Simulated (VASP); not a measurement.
Tl2Zn: single point with PBE

Crystal: Tl2Zn.

```xyz
3
Lattice="-2.5278 2.5278 3.3799 2.5278 -2.5278 3.3799 2.5278 2.5278 -3.3799" Properties=species:S:1:pos:R:3 pbc="T T T"
Zn    0.0000    0.0000    1.5370
Tl    0.0000    2.5278    3.2557
Tl    2.5278    0.0000    3.2557
```

The cell was generated, and may not be a known phase.

```yaml
Program: VASP 6.6.1
Task: single point
Functional: PBE
Potentials_or_basis: VASP PAW PBE potentials, release 64 (Zn, Tl_d)
Cutoff: 500 eV
k_mesh: 5 × 5 × 5
Occupations: gaussian, width 0.2 eV
Spin: no spin polarisation
```

```yaml
Pressure: 0.0 GPa
Largest_force: 0.043 eV/Å
Band_gap_on_the_k_mesh: zero (bands 19 and 20 overlap by 2.74 eV)
```

Forces in eV/Å, atoms in the order of the input:
```
Zn   0.000  0.000  0.043
Tl   0.000  0.000 -0.021
Tl   0.000  0.000 -0.021
```

Stress tensor (GPa, compression positive):
```
0.00 0.00 0.00
0.00 0.00 0.00
0.00 0.00 0.14
```

Levels at points of the mesh, in eV from the Fermi level:
```csv
k point,band 17,band 18,band 19,band 20,band 21,band 22
"(0.00, 0.00, 0.00)",-2.58,1.14,1.39,1.59,1.59,2.59
```

Wall time 27 s on 1 thread of Intel(R) Xeon(R) Platinum 8375C CPU @ 2.90GHz (Ice Lake) (shared host), peak memory 0.22 GiB.

Caveat: spin-orbit coupling is left out, which moves the levels of the heavy elements.
